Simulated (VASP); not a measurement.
# Ir (P6_3/mmc) in VASP: single point with PBE

Aim: the single point of Ir with PBE.

Program: VASP 6.6.1. These are calculated values, not measurements. Logs are shortened: lines on timing, memory, paths and dates and some standing lists are left out, and cuts for length are marked.

## 1. The cell of the first run

The structure is hexagonal, space group P6_3/mmc (No. 194). Conventional cell: a = 2.751 Å, b = 2.751 Å, c = 4.462 Å, α = 90.00°, β = 90.00°, γ = 120.00°. Within 3.6 Å of Ir (site symmetry -6m2) lie 12 Ir at 2.74 to 2.75 Å.

This isn't the form of Ir at room conditions, which is fcc.

## 2. Single point, PBE

INCAR

```
  ALGO = Fast
  EDIFF = 1E-6
  ENCUT = 520
  GGA = PE
  ISIF = 2
  ISMEAR = 0
  LASPH = True
  LCHARG = True
  LELF = True
  LREAL = False
  LVHAR = True
  LWAVE = False
  NBANDS = 16
  NELM = 60
  PREC = Accurate
  SIGMA = 0.02
```

KPOINTS

```
k-points
0
Gamma
  18 18 12
```

POSCAR

```
Ir
1.0
    2.7513778946      0.0000000000      0.0000000000
   -1.3756889473      2.3827631521      0.0000000000
    0.0000000000      0.0000000000      4.4622900000
Ir
2
Direct
    0.6666666667      0.3333333333      0.7500000000
    0.3333333333      0.6666666667      0.2500000000
```

Potentials or basis: VASP PAW PBE potentials, release 64 (Ir).

On the command line:

```sh
$ cat potpaw_PBE.64/Ir/POTCAR > POTCAR
$ mpirun -np 1 vasp_std > vasp.out
```

OUTCAR:

```text
EDIFF = 1E-6
   ENCUT = 520
   GGA = PE
   ISIF = 2
   ISMEAR = 0
   LASPH = True
   LREAL = False
   NELM = 60
   PREC = Accurate

 ion  position               nearest neighbor table
   1  0.667  0.333  0.750-   2 2.74   2 2.74   2 2.74   2 2.74   2 2.74   2 2.74
   2  0.333  0.667  0.250-   1 2.74   1 2.74   1 2.74   1 2.74   1 2.74   1 2.74

  LATTYP: Found a hexagonal cell.
 ALAT       =     2.7513778946
 C/A-ratio  =     1.6218382828

  Lattice vectors:

 A1 = (   2.7513778946,   0.0000000000,   0.0000000000)
 A2 = (  -1.3756889473,   2.3827631521,   0.0000000000)
 A3 = (   0.0000000000,   0.0000000000,   4.4622900000)

Analysis of symmetry for initial positions (statically):
=====================================================================
 Subroutine PRICEL returns:
 Original cell was already a primitive cell.

 Routine SETGRP: Setting up the symmetry group for a
 hexagonal supercell.

 Subroutine GETGRP returns: Found 24 space group operations
 (whereof 12 operations were pure point group operations)
 out of a pool of 24 trial point group operations.

The static configuration has the point symmetry D_3d.
 The point group associated with its full space group is D_6h.

Analysis of symmetry for dynamics (positions and initial velocities):
=====================================================================
 Subroutine PRICEL returns:
 Original cell was already a primitive cell.

 Routine SETGRP: Setting up the symmetry group for a
 hexagonal supercell.

 Subroutine GETGRP returns: Found 24 space group operations
 (whereof 12 operations were pure point group operations)
 out of a pool of 24 trial point group operations.

The dynamic configuration has the point symmetry D_3d.
 The point group associated with its full space group is D_6h.

 Subroutine INISYM returns: Found 24 space group operations
 (whereof 12 operations are pure point group operations),
 and found     1 'primitive' translations

----------------------------------------------------------------------------------------

                                     Primitive cell

  volume of cell :      29.2542

  direct lattice vectors                    reciprocal lattice vectors
     2.751377895  0.000000000  0.000000000     0.363454254  0.209840411  0.000000000
    -1.375688947  2.382763152  0.000000000     0.000000000  0.419680823  0.000000000
     0.000000000  0.000000000  4.462290000     0.000000000  0.000000000  0.224100182

  length of vectors
     2.751377895  2.751377895  4.462290000     0.419680823  0.419680823  0.224100182

  position of ions in fractional coordinates (direct lattice)
     0.666666667  0.333333333  0.750000000
     0.333333333  0.666666667  0.250000000

  ion indices of the primitive-cell ions
   primitive index   ion index
                 1           1
                 2           2

----------------------------------------------------------------------------------------

 KPOINTS: k-points

Automatic generation of k-mesh.
 Grid dimensions read from file:
 generate k-points for:   18   18   12

 Generating k-lattice:

  Cartesian coordinates                     Fractional coordinates (reciprocal lattice)
     0.020191903  0.011657801  0.000000000     0.055555556 -0.000000000  0.000000000
     0.000000000  0.023315601  0.000000000     0.000000000  0.055555556  0.000000000
     0.000000000  0.000000000  0.018675015     0.000000000  0.000000000  0.083333333

  Length of vectors
     0.023315601  0.023315601  0.018675015

  Shift w.r.t. Gamma in fractional coordinates (k-lattice)
     0.000000000  0.000000000  0.000000000

 Subroutine IBZKPT returns following result:
 ===========================================

 Found    259 irreducible k-points:

 Following reciprocal coordinates:
            Coordinates               Weight
  0.000000  0.000000  0.000000      1.000000
  0.055556  0.000000  0.000000      6.000000
  0.111111  0.000000  0.000000      6.000000
  0.166667  0.000000  0.000000      6.000000
  0.222222 -0.000000  0.000000      6.000000
  0.277778  0.000000  0.000000      6.000000
[... 16 lines left out ...]
  0.333333  0.111111  0.000000     12.000000
  0.388889  0.111111  0.000000     12.000000
 [... further k-points ...]
   k-points           NKPTS =    259   k-points in BZ     NKDIM =    259   number of bands    NBANDS=     16
   number of dos      NEDOS =    301   number of ions     NIONS =      2
   total plane-waves  NPLWV =  14400
   dimension x,y,z NGX =    20 NGY =   20 NGZ =   36
   dimension x,y,z NGXF=    40 NGYF=   40 NGZF=   72
   ions per type =               2
   NGX,Y,Z   is equivalent  to a cutoff of  12.08, 12.08, 13.41 a.u.
   NGXF,Y,Z  is equivalent  to a cutoff of  24.17, 24.17, 26.82 a.u.
 SYSTEM =  unknown system
   PREC   = accura    normal or accurate (medium, high low for compatibility)
   ISTART =      0    job   : 0-new  1-cont  2-samecut
   ICHARG =      2    charge: 1-file 2-atom 10-const
   ISPIN  =      1    spin polarized calculation?
   LNONCOLLINEAR =      F non collinear calculations
   LSORBIT =      F    spin-orbit coupling
   LASPH  =      T    aspherical Exc in radial PAW
   ENCUT  =  520.0 eV  38.22 Ry    6.18 a.u.   5.12  5.12  8.30*2*pi/ulx,y,z
   NELM   =     60;   NELMIN=  2; NELMDL= -5     # of ELM steps
   EDIFF  = 0.1E-05   stopping-criterion for ELM
   LREAL  =      F    real-space projection
   EDIFFG = 0.1E-04   stopping-criterion for IOM
   NSW    =      0    number of steps for IOM
   IBRION =     -1    ionic relax: 0-MD 1-quasi-New 2-CG
   NFREE  =      0    steps in history (QN), initial steepest desc. (CG)
   ISIF   =      2    stress and relaxation
   ISYM   =      2    0-nonsym 1-usesym 2-fastsym
   POTIM  = 0.5000    time-step for ionic-motion
   TEBEG  =    0.0;   TEEND  =   0.0 temperature during run
   PSTRESS=    0.0 pullay stress
   NELECT =      18.0000    total number of electrons
   NUPDOWN=      -1.0000    fix difference up-down
   EMIN   =  10.00;   EMAX   =-10.00  energy-range for DOS
   EFERMI =   0.00;   METHOD = LEGACY
   ISMEAR =     0;   SIGMA  =   0.02  broadening in eV -4-tet -1-fermi 0-gaus
   EFERMI_NEDOS =   21; number of points for ismear=-14 and -15
   IALGO  =     68    algorithm
   IMIX   =      4    mixing-type and parameters
     AMIX     =   0.40;   BMIX     =  1.00
     AMIX_MAG =   1.60;   BMIX_MAG =  1.00
  volume/ion in A,a.u.               =      14.63        98.71
  Fermi-wavevector in a.u.,A,eV,Ry     =   1.392417  2.631287 26.379323  1.938826
  Thomas-Fermi vector in A             =   2.516162
   LORBIT       =      0    0 simple, 1 ext, 2 COOP (PROOUT), +10 PAW based schemes
   GGA     = PE    functional components
   LHFCALC =     F    Hartree Fock is set to
   AEXX    =    0.0000 exact exchange contribution
   IVDW    =     0    specifies the selected vdW correction
   LEPSILON=     F    determine dielectric tensor
   LRPA    =     F    only Hartree local field effects (RPA)
 non-spin polarized calculation
 RMM-DIIS sequential band-by-band and
 Gauss-broadening in eV      SIGMA  =   0.02
  energy-cutoff  :      520.00
  volume of cell :       29.25
 maximum number of plane-waves:       801
   NGX = 11   NGY = 11   NGZ = 17

 number of electron      18.0000000 magnetization

 Free energy of the ion-electron system (eV)
  ---------------------------------------------------
  ext. energy  EPLUGINS =         0.00000000
  ---------------------------------------------------
  free energy    TOTEN  =       -17.55323032 eV

  energy without entropy =      -17.55277929  energy(sigma->0) =      -17.55300480

 E-fermi :   9.9682     XC(G=0): -13.7898

 val. band max:        9.9658649299   @ k =   0.2778   0.1111   0.4167
 cond. band min:       9.9699501116   @ k =   0.3889  -0.0000   0.0833
 fundamental gap:      0.0040851817
 Fermi energy:         9.9682467254

 k-point     1 :       0.0000    0.0000    0.0000
  band No.  band energies     occupation
      1      -0.9273      2.00000
      2       2.1059      2.00000
      3       6.1896      2.00000
      4       6.2907      2.00000
      5       6.2907      2.00000
      6       6.9148      2.00000
[... 8 lines left out ...]
     15      26.3740      0.00000
     16      27.3706      0.00000

 k-point     2 :       0.0556    0.0000    0.0000
  band No.  band energies     occupation
      1      -0.8100      2.00000
      2       2.2107      2.00000
      3       5.9680      2.00000
      4       6.3882      2.00000
      5       6.4879      2.00000
      6       6.8508      2.00000
[... 8 lines left out ...]
     15      26.5290      0.00000
     16      27.5514      0.00000

 k-point     3 :       0.1111    0.0000    0.0000
  band No.  band energies     occupation
      1      -0.4671      2.00000
      2       2.5051      2.00000
      3       5.6582      2.00000
      4       6.6159      2.00000
      5       6.6762      2.00000
      6       6.8243      2.00000
[... 8 lines left out ...]
     15      26.9398      0.00000
     16      27.8589      0.00000

 k-point     4 :       0.1667    0.0000    0.0000
  band No.  band energies     occupation
      1       0.0725      2.00000
      2       2.9141      2.00000
      3       5.3546      2.00000
      4       6.1742      2.00000
      5       6.3953      2.00000
      6       7.1417      2.00000
[... 8 lines left out ...]
     15      27.1999      0.00000
     16      27.5407      0.00000
[... 324 lines left out ...]
 k-point    22 :       0.2778    0.1111    0.0000
  band No.  band energies     occupation
      1       2.4346      2.00000
      2       3.4884      2.00000
      3       4.0725      2.00000
      4       5.2083      2.00000
      5       6.0272      2.00000
      6       6.4820      2.00000
[... 8 lines left out ...]
     15      21.9214      0.00000
     16      24.9970      0.00000

 k-point    23 :       0.3333    0.1111    0.0000
  band No.  band energies     occupation
      1       2.8575      2.00000
      2       3.2762      2.00000
      3       3.6988      2.00000
      4       5.6313      2.00000
      5       5.9399      2.00000
      6       6.7214      2.00000
[... 8 lines left out ...]
     15      20.7081      0.00000
     16      24.4766      0.00000

 k-point    24 :       0.3889    0.1111    0.0000
  band No.  band energies     occupation
      1       3.0386      2.00000
      2       3.1357      2.00000
      3       3.4701      2.00000
      4       5.9109      2.00000
      5       6.0641      2.00000
      6       6.5366      2.00000
[... 8 lines left out ...]
     15      20.2720      0.00000
     16      22.9668      0.00000

 [... further k-points ...]

------------------------ aborting loop because EDIFF is reached ----------------------------------------

  FORCE on cell =-STRESS in cart. coord.  units (eV):
  Direction    XX          YY          ZZ          XY          YZ          ZX
  --------------------------------------------------------------------------------------
  -------------------------------------------------------------------------------------
  Total       -0.2076846     -0.2076846     -0.1969696     -0.0000000     -0.0000000      0.0000000
  in kB      -11.3743358    -11.3743358    -10.7875004     -0.0000000     -0.0000000      0.0000000
  external PRESSURE =     -11.1787240 kB  Pullay stress =       0.0000000 kB

 VOLUME and BASIS-vectors are now :
 -----------------------------------------------------------------------------
  energy-cutoff  :      520.00
  volume of cell :       29.25
      direct lattice vectors                 reciprocal lattice vectors
     2.751377895  0.000000000  0.000000000     0.363454254  0.209840411  0.000000000
    -1.375688947  2.382763152  0.000000000     0.000000000  0.419680823  0.000000000
     0.000000000  0.000000000  4.462290000     0.000000000  0.000000000  0.224100182

 POSITION                                       TOTAL-FORCE (eV/Angst)
 -----------------------------------------------------------------------------------
      1.37569      0.79425      3.34672         0.000000      0.000000      0.000000
     -0.00000      1.58851      1.11557        -0.000000     -0.000000      0.000000
 -----------------------------------------------------------------------------------
    total drift:                                0.000000     -0.000000     -0.000000

  FREE ENERGIE OF THE ION-ELECTRON SYSTEM (eV)
  ---------------------------------------------------
  free  energy   TOTEN  =       -17.5532303177 eV

  energy  without entropy=      -17.5527792900  energy(sigma->0) =      -17.55300480
```

Run time: 2.8 min. Hardware: 1 thread of AMD EPYC 7R43 (Zen 3), shared host; peak memory 0.18 GiB.

What came out:

* Free energy: -17.5532 eV
* Pressure: -1.1 GPa
* Band gap on the k mesh: zero (bands 9 and 10 overlap by 3.16 eV)

Levels at points of the mesh, in eV from the Fermi level:
```tsv
k point	band 6	band 7	band 8	band 9	band 10	band 11	band 12	band 13
(0.00, 0.00, 0.00)	-3.05	-3.05	-2.29	-2.29	-0.75	0.24	0.24	6.76
(0.50, 0.00, 0.00)	-3.32	-2.87	0.65	0.89	1.05	2.82	4.24	8.04
(0.00, 0.00, 0.50)	-3.80	-3.80	-3.80	-0.48	-0.48	-0.48	-0.48	13.55
(0.50, 0.00, 0.50)	-2.05	-0.93	-0.93	0.89	0.89	1.95	1.95	7.37
```

Caveat: spin-orbit coupling is left out, which moves the levels of the heavy elements.
